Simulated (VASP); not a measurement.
Runs of VASP 6.6.1 on AlN. The structure is that of space group P6_3mc (No. 186), or close to it. The cells are those of the table. 

| level | cell | k mesh | cutoff (eV) | smearing | gap on the mesh (eV) | pressure (GPa) |
| --- | --- | --- | --- | --- | --- | --- |
| r2SCAN | a = 3.097, b = 3.097, c = 10.034 Å, angles 90.0, 90.0, 120.0°, 8 atoms | 12 × 12 × 4 | 660 | gaussian 0.01 eV | 4.66 | -0.4 |
| PBE | a = 3.097, b = 3.097, c = 10.034 Å, angles 90.0, 90.0, 120.0°, 8 atoms | 12 × 12 × 4 | 600 | fermi-dirac 0.02 eV | 4.04 | 4.2 |
| PBE | a = 3.121, b = 3.121, c = 10.111 Å, angles 90.0, 90.0, 120.0°, 8 atoms | 12 × 12 × 4 | 600 | fermi-dirac 0.02 eV | (a) | -0.4 |
| r2SCAN | a = 3.097, b = 3.097, c = 10.034 Å, angles 90.0, 90.0, 120.0°, 8 atoms | 12 × 12 × 2 | 660 | fermi-dirac 0.02 eV | 4.66 | -0.4 |

Alike in all rows: task single point; potentials or basis VASP PAW PBE potentials, release 64 (Al, N); no spin polarisation.

Fill in the values left out.

(a) 4.01.

Caveats: the PAW data sets were made with another functional, which shifts forces and pressure a little (at least some runs); the cell stands under pressure (at least some runs).

A k mesh can miss the band edges.

Wall time of the runs with 8 atoms in the input: PBE single point (2 runs), 76 to 84 s each; r2SCAN single point (2 runs), 5 to 7.2 min each. They ran on one MPI rank of Intel Xeon 6975P-C (Granite Rapids). Launch command: `mpirun -np 1 vasp_std > vasp.out`. The times give a sense of scale, and aren't a controlled comparison. The hosts were shared with other jobs, which can slow a run.
